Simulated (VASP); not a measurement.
Runs of VASP 6.6.1 on C. The structure is that of space group P6/mmm (No. 191), or close to it. The cells are those of the table. The cell was generated, and may not be a known phase.

| task | cell | k mesh | cutoff (eV) | smearing | gap on the mesh (eV) | pressure (GPa) | relaxed volume (Å³/atom) |
| --- | --- | --- | --- | --- | --- | --- | --- |
| single point | a = 3.615, b = 3.615, c = 1.284 Å, angles 90.0, 90.0, 120.0°, 1 atom | 9 × 9 × 20 | 520 | gaussian 0.02 eV | none | -0.2 | - |
| relaxation of cell and atoms | relaxed from a = 3.615, b = 3.615, c = 1.284 Å, angles 90.0, 90.0, 120.0°, 1 atom | 18 × 18 × 42 | 600 | gaussian 0.1 eV | none | 0.0 | 19.28 |
| relaxation of cell and atoms | relaxed from a = 4.095, b = 4.095, c = 1.281 Å, angles 90.0, 90.0, 120.0°, 1 atom | 9 × 9 × 20 | 600 | gaussian 0.02 eV | none | 0.0 | (a) |
| single point | a = 4.372, b = 4.372, c = 1.282 Å, angles 90.0, 90.0, 120.0°, 1 atom | 18 × 18 × 42 | 520 | gaussian 0.1 eV | none | -0.1 | - |

Alike in all rows: level PBE; potentials or basis VASP PAW PBE potentials, release 64 (C); no spin polarisation.

Estimate the missing entries.

(a) 14.21.

Caveats: the volume moved by over 15 % at a fixed basis, so the end points are rough (at least some runs).

A gap of «none» marks levels without a gap at the run's occupations.

Wall time of the runs: PBE single point (2 runs), 8.3 to 60 s each; PBE cell relaxation (2 runs), 77 s to 4 min each. They ran on one MPI rank of AMD EPYC 9R45 (Zen 5). Launch command: `mpirun -np 1 vasp_std > vasp.out`. This isn't a like-for-like benchmark. The hosts were shared, so the times are rough.
